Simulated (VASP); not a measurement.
# HfSi31 (a cell with a defect) in VASP: relaxation of the atoms with PBEsol

Aim: the relaxation of the atoms of HfSi31 (a cell with a defect) with PBEsol.

Everything below comes from runs of VASP 6.6.1. Logs are shortened: lines on timing, memory, paths and dates and some standing lists are left out, and cuts for length are marked.

### 1 The cell of the first run

The cell holds a defect, 32 atoms: a = 9.412 Å, b = 9.412 Å, c = 9.412 Å, α = 109.47°, β = 109.47°, γ = 109.47°.

### 2 Relaxation of the atoms, PBEsol

The input, INCAR:

```
SYSTEM = HfSi31
ALGO = Normal
EDIFF = 1E-6
EDIFFG = -0.03
ENCUT = 520
GGA = PS
IBRION = 2
ISIF = 2
ISMEAR = 0
KPAR = 2
LASPH = .True.
LCHARG = .False.
LREAL = Auto
LWAVE = .False.
NELM = 60
NSW = 60
PREC = Accurate
SIGMA = 0.02
```

The input, KPOINTS:

```
Automatic mesh
0
Gamma
  2 2 2
  0.5 0.5 0.5
```

The input, POSCAR:

```
HfSi31
1.0
   -5.4338340904     -5.4338340904     -5.4338340904
    5.4338340904      5.4338340904     -5.4338340904
    5.4338340904     -5.4338340904      5.4338340904
Hf Si
1 31
Direct
    0.5000000000      0.7500000000      0.5000000000
    0.5000000000      0.5000000000      0.7500000000
    0.2500000000      0.7500000000      0.7500000000
    0.5000000000      0.2500000000      0.0000000000
    0.2500000000      0.5000000000      0.0000000000
    0.0000000000      0.7500000000      0.0000000000
    0.5000000000      0.0000000000      0.2500000000
    0.2500000000      0.2500000000      0.2500000000
    0.0000000000      0.5000000000      0.2500000000
    0.7500000000      0.7500000000      0.2500000000
    0.2500000000      0.0000000000      0.5000000000
    0.0000000000      0.2500000000      0.5000000000
    0.7500000000      0.5000000000      0.5000000000
    0.0000000000      0.0000000000      0.7500000000
    0.7500000000      0.2500000000      0.7500000000
    0.7500000000      0.0000000000      0.0000000000
    0.7500000000      0.7500000000      0.5000000000
    0.7500000000      0.5000000000      0.7500000000
    0.5000000000      0.7500000000      0.7500000000
    0.7500000000      0.2500000000      0.0000000000
    0.5000000000      0.5000000000      0.0000000000
    0.2500000000      0.7500000000      0.0000000000
    0.7500000000      0.0000000000      0.2500000000
    0.5000000000      0.2500000000      0.2500000000
    0.2500000000      0.5000000000      0.2500000000
    0.0000000000      0.7500000000      0.2500000000
    0.5000000000      0.0000000000      0.5000000000
    0.2500000000      0.2500000000      0.5000000000
    0.0000000000      0.5000000000      0.5000000000
    0.2500000000      0.0000000000      0.7500000000
    0.0000000000      0.2500000000      0.7500000000
    0.0000000000      0.0000000000      0.0000000000
```

Potentials or basis: VASP PAW PBE potentials, release 64 (Hf_pv, Si).

The run is started by

```
> cat potpaw_PBE.64/Hf_pv/POTCAR potpaw_PBE.64/Si/POTCAR > POTCAR
> mpirun -np 2 vasp_std > vasp.out
```

OUTCAR:

```text
SYSTEM = HfSi31
   EDIFF = 1E-6
   EDIFFG = -0.03
   ENCUT = 520
   GGA = PS
   IBRION = 2
   ISIF = 2
   ISMEAR = 0
   LASPH = .True.
   LREAL = Auto
   NELM = 60
   NSW = 60
   PREC = Accurate

 ion  position               nearest neighbor table
   1  0.500  0.750  0.500-  17 2.35  19 2.35  25 2.35  27 2.35
   2  0.500  0.500  0.750-  18 2.35  19 2.35  21 2.35  28 2.35
   3  0.250  0.750  0.750-  19 2.35  22 2.35  29 2.35  30 2.35
   4  0.500  0.250  0.000-  20 2.35  21 2.35  24 2.35  30 2.35
   5  0.250  0.500  0.000-  21 2.35  22 2.35  25 2.35  31 2.35
   6  0.000  0.750  0.000-  18 2.35  22 2.35  26 2.35  32 2.35
[... 24 lines left out ...]
  31  0.000  0.250  0.750-   5 2.35  12 2.35  14 2.35  15 2.35
  32  0.000  0.000  0.000-   6 2.35   8 2.35  14 2.35  16 2.35

  LATTYP: Found a body centered cubic cell.
 ALAT       =    10.8676681808

  Lattice vectors:

 A1 = (  -5.4338340904,  -5.4338340904,  -5.4338340904)
 A2 = (   5.4338340904,   5.4338340904,  -5.4338340904)
 A3 = (   5.4338340904,  -5.4338340904,   5.4338340904)

Analysis of symmetry for initial positions (statically):
=====================================================================
 Subroutine PRICEL returns:
 Original cell was already a primitive cell.

 Routine SETGRP: Setting up the symmetry group for a
 body centered cubic supercell.

 Subroutine GETGRP returns: Found 24 space group operations
 (whereof  2 operations were pure point group operations)
 out of a pool of 48 trial point group operations.

The static configuration has the point symmetry C_1h.
 The point group associated with its full space group is T_d .

Analysis of symmetry for dynamics (positions and initial velocities):
=====================================================================
 Subroutine PRICEL returns:
 Original cell was already a primitive cell.

 Routine SETGRP: Setting up the symmetry group for a
 body centered cubic supercell.

 Subroutine GETGRP returns: Found 24 space group operations
 (whereof  2 operations were pure point group operations)
 out of a pool of 48 trial point group operations.

The dynamic configuration has the point symmetry C_1h.
 The point group associated with its full space group is T_d .

 Subroutine INISYM returns: Found 24 space group operations
 (whereof  2 operations are pure point group operations),
 and found     1 'primitive' translations

----------------------------------------------------------------------------------------

                                     Primitive cell

  volume of cell :     641.7696

  direct lattice vectors                    reciprocal lattice vectors
    -5.433834090 -5.433834090 -5.433834090     0.000000000 -0.092016059 -0.092016059
     5.433834090  5.433834090 -5.433834090     0.092016059  0.000000000 -0.092016059
     5.433834090 -5.433834090  5.433834090     0.092016059 -0.092016059  0.000000000

  length of vectors
     9.411676724  9.411676724  9.411676724     0.130130359  0.130130359  0.130130359

  position of ions in fractional coordinates (direct lattice)
     0.500000000  0.750000000  0.500000000
     0.500000000  0.500000000  0.750000000
     0.250000000  0.750000000  0.750000000
     0.500000000  0.250000000  0.000000000
     0.250000000  0.500000000  0.000000000
     0.000000000  0.750000000  0.000000000
[... 24 lines left out ...]
     0.000000000  0.250000000  0.750000000
     0.000000000  0.000000000  0.000000000

  ion indices of the primitive-cell ions
   primitive index   ion index
                 1           1
                 2           2
                 3           3
                 4           4
                 5           5
                 6           6
[... 24 lines left out ...]
                31          31
                32          32

----------------------------------------------------------------------------------------

 KPOINTS: Automatic mesh

Automatic generation of k-mesh.
 Grid dimensions read from file:
 generate k-points for:    2    2    2

 Generating k-lattice:

  Cartesian coordinates                     Fractional coordinates (reciprocal lattice)
     0.000000000 -0.046008030 -0.046008030     0.500000000  0.000000000  0.000000000
     0.046008030  0.000000000 -0.046008030     0.000000000  0.500000000  0.000000000
     0.046008030 -0.046008030  0.000000000     0.000000000  0.000000000  0.500000000

  Length of vectors
     0.065065180  0.065065180  0.065065180

  Shift w.r.t. Gamma in fractional coordinates (k-lattice)
     0.500000000  0.500000000  0.500000000

 Subroutine IBZKPT returns following result:
 ===========================================

 Found      2 irreducible k-points:

 Following reciprocal coordinates:
            Coordinates               Weight
  0.250000  0.250000  0.250000      2.000000
 -0.250000  0.250000  0.250000      6.000000
   k-points           NKPTS =      2   k-points in BZ     NKDIM =      2   number of bands    NBANDS=     84
   number of dos      NEDOS =    301   number of ions     NIONS =     32
   total plane-waves  NPLWV = 343000
   dimension x,y,z NGX =    70 NGY =   70 NGZ =   70
   dimension x,y,z NGXF=   140 NGYF=  140 NGZF=  140
   ions per type =               1  31
   NGX,Y,Z   is equivalent  to a cutoff of  12.36, 12.36, 12.36 a.u.
   NGXF,Y,Z  is equivalent  to a cutoff of  24.73, 24.73, 24.73 a.u.
 SYSTEM =  HfSi31
   PREC   = accura    normal or accurate (medium, high low for compatibility)
   ISTART =      0    job   : 0-new  1-cont  2-samecut
   ICHARG =      2    charge: 1-file 2-atom 10-const
   ISPIN  =      1    spin polarized calculation?
   LNONCOLLINEAR =      F non collinear calculations
   LSORBIT =      F    spin-orbit coupling
   LASPH  =      T    aspherical Exc in radial PAW
   ENCUT  =  520.0 eV  38.22 Ry    6.18 a.u.  17.50 17.50 17.50*2*pi/ulx,y,z
   NELM   =     60;   NELMIN=  2; NELMDL= -5     # of ELM steps
   EDIFF  = 0.1E-05   stopping-criterion for ELM
   LREAL  =      T    real-space projection
   EDIFFG = -.3E-01   stopping-criterion for IOM
   NSW    =     60    number of steps for IOM
   IBRION =      2    ionic relax: 0-MD 1-quasi-New 2-CG
   NFREE  =      1    steps in history (QN), initial steepest desc. (CG)
   ISIF   =      2    stress and relaxation
   ISYM   =      2    0-nonsym 1-usesym 2-fastsym
   POTIM  = 0.5000    time-step for ionic-motion
   TEBEG  =    0.0;   TEEND  =   0.0 temperature during run
   PSTRESS=    0.0 pullay stress
   NELECT =     134.0000    total number of electrons
   NUPDOWN=      -1.0000    fix difference up-down
   EMIN   =  10.00;   EMAX   =-10.00  energy-range for DOS
   EFERMI =   0.00;   METHOD = LEGACY
   ISMEAR =     0;   SIGMA  =   0.02  broadening in eV -4-tet -1-fermi 0-gaus
   EFERMI_NEDOS =   21; number of points for ismear=-14 and -15
   IALGO  =     38    algorithm
   IMIX   =      4    mixing-type and parameters
     AMIX     =   0.40;   BMIX     =  1.00
     AMIX_MAG =   1.60;   BMIX_MAG =  1.00
  volume/ion in A,a.u.               =      20.06       135.34
  Fermi-wavevector in a.u.,A,eV,Ry     =   0.971218  1.835336 12.833892  0.943264
  Thomas-Fermi vector in A             =   2.101417
   LORBIT       =      0    0 simple, 1 ext, 2 COOP (PROOUT), +10 PAW based schemes
   GGA     = PS    functional components
   LHFCALC =     F    Hartree Fock is set to
   AEXX    =    0.0000 exact exchange contribution
   IVDW    =     0    specifies the selected vdW correction
   LEPSILON=     F    determine dielectric tensor
   LRPA    =     F    only Hartree local field effects (RPA)
 conjugate gradient relaxation of ions
 non-spin polarized calculation
 Gauss-broadening in eV      SIGMA  =   0.02
  energy-cutoff  :      520.00
  volume of cell :      641.77
 maximum number of plane-waves:     17304
 NGX is ok and might be reduce to    70

--------------------------------------- Ionic step        1  -------------------------------------------

 number of electron     133.9999997 magnetization

 Free energy of the ion-electron system (eV)
  ---------------------------------------------------
  ext. energy  EPLUGINS =         0.00000000
  ---------------------------------------------------
  free energy    TOTEN  =      -184.49566714 eV

  energy without entropy =     -184.49566714  energy(sigma->0) =     -184.49566714

------------------------ aborting loop because EDIFF is reached ----------------------------------------

  FORCE on cell =-STRESS in cart. coord.  units (eV):
  Direction    XX          YY          ZZ          XY          YZ          ZX
  --------------------------------------------------------------------------------------
  -------------------------------------------------------------------------------------
  Total       12.5002599     12.5002599     12.5002599      0.0000000     -0.0000000      0.0000000
  in kB       31.2068916     31.2068916     31.2068916      0.0000000     -0.0000000      0.0000000
  external PRESSURE =      31.2068916 kB  Pullay stress =       0.0000000 kB
[... 381 lines left out ...]
  energy  without entropy=     -185.9022523254  energy(sigma->0) =     -185.90225233

--------------------------------------- Ionic step        7  -------------------------------------------

 number of electron     134.0000002 magnetization

 Free energy of the ion-electron system (eV)
  ---------------------------------------------------
  ext. energy  EPLUGINS =         0.00000000
  ---------------------------------------------------
  free energy    TOTEN  =      -185.90351373 eV

  energy without entropy =     -185.90351373  energy(sigma->0) =     -185.90351373

 E-fermi :   5.5617     XC(G=0):  -9.6175

 val. band max:        5.3669178911   @ k =  -0.2500   0.2500   0.2500
 cond. band min:       6.2020643329   @ k =  -0.2500   0.2500   0.2500
 fundamental gap:      0.8351464418
 Fermi energy:         5.5616873773

 k-point     1 :       0.2500    0.2500    0.2500
  band No.  band energies     occupation
      1     -24.9156      2.00000
      2     -24.9156      2.00000
      3     -24.9156      2.00000
      4      -5.4943      2.00000
      5      -5.4943      2.00000
      6      -5.4943      2.00000
[... 71 lines left out ...]
     78       7.3195      0.00000
     79       7.3426      0.00000

 k-point     2 :      -0.2500    0.2500    0.2500
  band No.  band energies     occupation
      1     -24.9156      2.00000
      2     -24.9156      2.00000
      3     -24.9156      2.00000
      4      -5.9555      2.00000
      5      -4.9865      2.00000
      6      -4.9399      2.00000
[... 71 lines left out ...]
     78       7.8746      0.00000
     79       7.9409      0.00000
 [bands above 79 left out]

------------------------ aborting loop because EDIFF is reached ----------------------------------------

  FORCE on cell =-STRESS in cart. coord.  units (eV):
  Direction    XX          YY          ZZ          XY          YZ          ZX
  --------------------------------------------------------------------------------------
  -------------------------------------------------------------------------------------
  Total        8.6196646      8.6196646      8.6196646      0.0000000      0.0000000      0.0000000
  in kB       21.5189876     21.5189876     21.5189876      0.0000000      0.0000000      0.0000000
  external PRESSURE =      21.5189876 kB  Pullay stress =       0.0000000 kB
[... 47 lines left out ...]
  FREE ENERGIE OF THE ION-ELECTRON SYSTEM (eV)
  ---------------------------------------------------
  free  energy   TOTEN  =      -185.9035137350 eV

  energy  without entropy=     -185.9035137350  energy(sigma->0) =     -185.90351373

 reached required accuracy - stopping structural energy minimisation
```

Wall time 9.5 min (2 MPI ranks of AMD EPYC 7R43 (Zen 3), shared host); peak memory 0.76 GiB.

What came out:

```yaml
Free_energy: -185.9035 eV
Energy_gained_by_relaxing: 44.0 meV/atom
Ionic_steps: 7
Pressure_after_relaxing: 2.2 GPa
Largest_force_after_relaxing: 0.025 eV/Å
Band_gap_on_the_k_mesh: 0.84 eV
```

Forces on the atoms (eV/Å):
```
Hf   0.000  0.000  0.000
Si   0.018 -0.010  0.010
Si   0.010 -0.018  0.010
Si   0.000  0.000  0.000
Si  -0.010  0.010  0.018
Si   0.000  0.000  0.000
Si   0.018  0.010 -0.010
Si  -0.010  0.018  0.010
Si  -0.018  0.010  0.010
Si  -0.010 -0.018 -0.010
Si   0.010  0.010 -0.018
Si   0.000  0.000  0.000
Si  -0.010 -0.010 -0.018
Si  -0.018 -0.010 -0.010
Si   0.010  0.018 -0.010
Si   0.010 -0.010  0.018
Si  -0.005 -0.005 -0.005
Si   0.012  0.018 -0.012
Si   0.005 -0.005  0.005
Si  -0.018  0.012  0.012
Si   0.018 -0.012  0.012
Si   0.012 -0.018  0.012
Si   0.012 -0.012  0.018
Si   0.018  0.012 -0.012
Si  -0.005  0.005  0.005
Si  -0.012 -0.018 -0.012
Si   0.005  0.005 -0.005
Si   0.012  0.012 -0.018
Si  -0.012 -0.012 -0.018
Si  -0.018 -0.012 -0.012
Si  -0.012  0.012  0.018
Si  -0.012  0.018  0.012
```

Step by step:
```tsv
step	energy change (eV)	largest force (eV/Å)	pressure (GPa)
1	0.0000	3.4231	3.12
2	-1.2392	0.4663	2.34
3	-1.2766	0.4487	2.24
4	-1.3819	0.1894	2.17
5	-1.4066	0.0340	2.15
6	-1.4066	0.0327	2.15
7	-1.4078	0.0248	2.15
```

Final structure:
```
CELL_PARAMETERS angstrom
-5.43383 -5.43383 -5.43383
5.43383 5.43383 -5.43383
5.43383 -5.43383 5.43383
ATOMIC_POSITIONS crystal
Hf 0.50000 0.75000 0.50000
Si 0.50000 0.49576 0.75147
Si 0.24576 0.75000 0.75147
Si 0.50000 0.25000 0.00000
Si 0.24853 0.49853 0.99429
Si 0.00000 0.75000 0.00000
Si 0.50000 0.00147 0.24576
Si 0.24853 0.24429 0.24853
Si 0.99429 0.49853 0.24853
Si 0.75147 0.75000 0.24576
Si 0.24576 0.00147 0.50000
Si 0.00000 0.25000 0.50000
Si 0.75147 0.49576 0.50000
Si 0.00571 0.00424 0.75424
Si 0.75424 0.25571 0.75424
Si 0.75424 0.00424 0.00571
Si 0.77328 0.75000 0.50000
Si 0.75224 0.50250 0.75224
Si 0.50000 0.75000 0.77328
Si 0.74750 0.24974 0.99974
Si 0.50000 0.49776 0.00026
Si 0.24776 0.75000 0.00026
Si 0.75224 0.00224 0.25250
Si 0.50000 0.25026 0.24776
Si 0.22672 0.47672 0.22672
Si 0.00026 0.75000 0.24776
Si 0.50000 0.02328 0.50000
Si 0.24776 0.25026 0.50000
Si 0.00026 0.49776 0.50000
Si 0.25250 0.00224 0.75224
Si 0.99974 0.24974 0.74750
Si 0.99974 0.99750 0.99974
```

Caveat: the PAW data sets were made with another functional, which shifts forces and pressure a little; spin-orbit coupling is left out, which moves the levels of the heavy elements.
